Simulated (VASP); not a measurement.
# ZnH20Cl2O10 in VASP: a series of runs, part 3 of 3

VASP 6.6.1. The steps go on from the part before.

### Step 5. Single point, PBE

Contents of INCAR:

```
SYSTEM = ZnH20Cl2O10
PREC     = Accurate       ! precision mode
ENCUT    = 520            ! plane-wave cutoff, eV
EDIFF    = 1E-6           ! SCF threshold, eV
ISMEAR   = -1             ! smearing method
SIGMA    = 0.05           ! smearing width, eV
LREAL    = Auto         
LASPH    = .TRUE.         ! aspherical terms in the spheres
NELM     = 120            ! most SCF steps
ALGO     = Normal         ! electronic algorithm
ISIF     = 2              ! what is computed and relaxed
LWAVE    = .FALSE.        ! write WAVECAR
LCHARG   = .TRUE.         ! write CHGCAR
GGA      = PE             ! functional
LELF     = .TRUE.         ! ELF
LVHAR    = .TRUE.       
NBANDS   = 75             ! bands
GGA_COMPAT= .FALSE.
```

Contents of KPOINTS:

```
regular mesh
0
G
  1 1 1
  0 0 0
```

Contents of POSCAR:

```
ZnH20Cl2O10
1.0
    6.9062330000      0.0000000000      0.0000000000
    0.0000000000      6.9062330000      0.0000000000
    0.0000000000      0.0000000000      6.9062330000
O H Zn Cl
10 20 1 2
Direct
    0.9300004793      0.0623205154      0.9142465943
    0.6064521715      0.3757909703      0.8039838795
   -0.0451186631      0.1494736711      0.3964534646
    0.7597629562      0.8133811877      0.4653767112
    0.3564895653      0.5733226782      0.5616520613
    0.1294482824      0.8144671632      0.1725397912
    0.6337608360      0.2608223615      0.2214231695
    0.0987079353      0.7753865240      0.6747093531
    0.1190373971      0.3168731782      0.7235058533
    0.9947535798      0.4869514249      0.0490426547
    0.8364617875     -0.0305810708      0.9184456997
    0.9978232707     -0.0147403078      0.8161757647
    0.5212248124      0.4193747880      0.6993247983
    0.5946801969      0.2370901764      0.8169431874
    0.0286407945      0.2280114210      0.3118052924
   -0.0230226811      0.1801560996      0.5189804630
    0.6717120607      0.9028221318      0.4988392370
    0.8367369013      0.8144237242      0.3435302574
    0.4513603871      0.6654278823      0.5169967477
    0.2358014854      0.6446929897      0.5963308797
    0.1195007466      0.9157814398      0.0792327742
    0.2310376728      0.8677813216      0.2511354598
    0.7514805828      0.2088403331      0.2863065871
    0.5107994474      0.1992692688      0.2577961097
    0.1576836461      0.8580799403      0.5632593050
   -0.0399783790      0.7651349151      0.6235092271
    0.2260421854      0.3689855237      0.6306766656
    0.1557433698      0.1786502135      0.7352343890
    1.0645021678      0.4186073653     -0.0806807416
    1.0658198181      0.5998204810      0.1002717400
    0.7024668875      0.4605694595      0.0628128243
    0.6105354395      0.7787168490      1.0490813154
    0.4122218292      0.0544001339      0.4494780295
```

Potentials or basis: VASP PAW PBE potentials, release 64 (O, H, Zn, Cl).

Started as:

```
> cat potpaw_PBE.64/O/POTCAR potpaw_PBE.64/H/POTCAR potpaw_PBE.64/Zn/POTCAR potpaw_PBE.64/Cl/POTCAR > POTCAR
> mpirun -np 1 vasp_gam > vasp.out
```

OUTCAR:

```text
SYSTEM = ZnH20Cl2O10
   PREC = Accurate
   ENCUT = 520
   EDIFF = 1E-6
   ISMEAR = -1
   LREAL = Auto
   LASPH = .TRUE.
   NELM = 120
   ISIF = 2
   GGA = PE

 ion  position               nearest neighbor table
   1  0.930  0.062  0.914-  11 0.91  12 0.98
   2  0.606  0.376  0.804-  14 0.97  13 0.98  31 1.99
   3  0.955  0.149  0.396-  16 0.89  15 0.95
   4  0.760  0.813  0.465-  17 0.90  18 1.00
   5  0.356  0.573  0.562-  19 0.96  20 1.00
   6  0.129  0.814  0.173-  21 0.95  22 0.96
   7  0.634  0.261  0.221-  24 0.98  23 1.00  31 1.82
   8  0.099  0.775  0.675-  26 1.02  25 1.04  20 1.42
   9  0.119  0.317  0.724-  28 0.99  27 1.04
  10  0.995  0.487  0.049-  30 0.99  29 1.12  31 2.03
  11  0.836  0.969  0.918-   1 0.91
  12  0.998  0.985  0.816-   1 0.98
  13  0.521  0.419  0.699-   2 0.98
  14  0.595  0.237  0.817-   2 0.97
  15  0.029  0.228  0.312-   3 0.95
  16  0.977  0.180  0.519-   3 0.89
  17  0.672  0.903  0.499-   4 0.90
  18  0.837  0.814  0.344-   4 1.00
  19  0.451  0.665  0.517-   5 0.96
[... 239 lines left out ...]
 cond. band min:       2.0619190710   @ k =   0.0000   0.0000   0.0000
 fundamental gap:      3.9436566694
 Fermi energy:        -0.6035726780

 k-point     1 :       0.0000    0.0000    0.0000
  band No.  band energies     occupation
      1     -22.3509      2.00000
      2     -22.0625      2.00000
      3     -21.9477      2.00000
      4     -21.7012      2.00000
      5     -21.6638      2.00000
      6     -21.4386      2.00000
[... 57 lines left out ...]
     64       6.9876      0.00000
     65       7.1259      0.00000
 [bands above 65 left out]

------------------------ aborting loop because EDIFF is reached ----------------------------------------

  FORCE on cell =-STRESS in cart. coord.  units (eV):
  Direction    XX          YY          ZZ          XY          YZ          ZX
  --------------------------------------------------------------------------------------
  -------------------------------------------------------------------------------------
  Total       10.5985990     14.0517396      9.6225638      1.6516219     -1.3815416      0.9132912
  in kB       51.5507948     68.3466128     46.8034323      8.0333656     -6.7197154      4.4421804
  external PRESSURE =      55.5669466 kB  Pullay stress =       0.0000000 kB

 VOLUME and BASIS-vectors are now :
 -----------------------------------------------------------------------------
  energy-cutoff  :      520.00
  volume of cell :      329.40
      direct lattice vectors                 reciprocal lattice vectors
     6.906233000  0.000000000  0.000000000     0.144796737  0.000000000  0.000000000
     0.000000000  6.906233000  0.000000000     0.000000000  0.144796737  0.000000000
     0.000000000  0.000000000  6.906233000     0.000000000  0.000000000  0.144796737

 POSITION                                       TOTAL-FORCE (eV/Angst)
 -----------------------------------------------------------------------------------
      6.42280      0.43040      6.31400         2.783607      2.032617     -0.686297
      4.18830      2.59530      5.55250         0.396005     -0.651395      0.059514
      6.59463      1.03230      2.73800        -2.265266     -2.144218     -5.580529
      5.24710      5.61740      3.21400         4.922245     -5.497959     -0.343253
      2.46200      3.95950      3.87890         0.822473     -1.601383     -0.392206
      0.89400      5.62490      1.19160        -0.277126     -0.754206      0.537473
[... 25 lines left out ...]
      4.21650      5.37800      0.33897        -0.103447     -0.514989     -0.342808
      2.84690      0.37570      3.10420        -1.371732     -0.628420      1.060461
 -----------------------------------------------------------------------------------
    total drift:                               -0.001942     -0.005771     -0.008907

  FREE ENERGIE OF THE ION-ELECTRON SYSTEM (eV)
  ---------------------------------------------------
  free  energy   TOTEN  =      -151.0603012712 eV

  energy  without entropy=     -151.0603012712  energy(sigma->0) =     -151.06030127
```

stdout:

```text
POSCAR found type information on POSCAR O H ZnCl
 POSCAR found :  4 types and      33 ions
 scaLAPACK will be used
 LDA part: xc-table for (Slater+PW92), standard interpolation
 POSCAR, INCAR and KPOINTS ok, starting setup
 FFT: planning ... GRIDC
 FFT: planning ... GRID_SOFT
 FFT: planning ... GRID
 WAVECAR not read
 entering main loop
```

It took 80 s on 1 thread of Intel Xeon 8481C, shared host; peak memory 0.38 GiB.

Results:

```
Free energy            : -151.0603 eV
Pressure               : 5.6 GPa
Largest force          : 7.387 eV/Å
Band gap on the k mesh : 3.94 eV
```

Forces in eV/Å, atoms in the order of the input:
```
O    2.784  2.033 -0.686
O    0.396 -0.651  0.060
O   -2.265 -2.144 -5.581
O    4.922 -5.498 -0.343
O    0.822 -1.601 -0.392
O   -0.277 -0.754  0.537
O    1.056  0.570 -0.725
O   -1.146  2.041 -1.794
O    1.772 -0.218 -1.234
O    0.633 -2.335 -1.943
H   -4.051 -2.758  1.455
H    1.002  0.127 -0.415
H   -0.478  0.686 -0.119
H   -0.045 -0.444 -0.416
H    1.111  0.884 -0.568
H    1.038  2.026  5.528
H   -3.153  3.910  0.080
H   -1.274  0.987  0.715
H    0.418  0.257 -0.330
H    0.209 -0.125  0.532
H   -0.830  0.703 -1.105
H    1.020 -0.057  0.921
H   -0.190 -0.606  0.723
H   -0.200 -0.438  0.580
H   -0.598 -0.378  1.537
H    0.361 -0.041  0.023
H   -1.176 -0.248  1.250
H   -0.008  0.970  0.199
H   -1.081  1.204  1.919
H    0.247  0.522 -0.175
Zn   0.456  2.521 -0.948
Cl  -0.103 -0.515 -0.343
Cl  -1.372 -0.628  1.060
```

Stress tensor (GPa, compression positive):
```
 5.16  0.80  0.44
 0.80  6.83 -0.67
 0.44 -0.67  4.68
```

Levels at points of the mesh, in eV from the valence-band top:
| k point | band 50 | band 51 | band 52 | band 53 | band 54 | band 55 | band 56 | band 57 |
| --- | --- | --- | --- | --- | --- | --- | --- | --- |
| (0.00, 0.00, 0.00) | -0.63 | -0.53 | -0.16 | 0.00 | 3.94 | 6.50 | 6.87 | 7.23 |

Caveat: the k points lie up to 0.91 Å⁻¹ apart; the atoms stand as in a frame of molecular dynamics.

### Step 6. Overview

| cell | gap on the mesh (eV) | pressure (GPa) | largest force (eV/Å) |
| --- | --- | --- | --- |
| as given, atomic positions A | 3.93 | 0.1 | 4.42 |
| as given, atomic positions B | 3.90 | 0.5 | 4.10 |
| as given, atomic positions C | 3.71 | 3.6 | 5.39 |
| as given, atomic positions D | 3.94 | 5.6 | 7.39 |

Alike in all rows: task single point; level PBE; potentials or basis VASP PAW PBE potentials, release 64 (O, H, Zn, Cl); no spin polarisation; k mesh 1 × 1 × 1; cutoff (eV) 520; smearing fermi-dirac 0.05 eV.

Caveats: all runs use coarse meshes; the atoms stand as in a frame of molecular dynamics (at least some runs).

Total energies depend on the potentials used, so only differences within one code and one set of settings carry meaning.
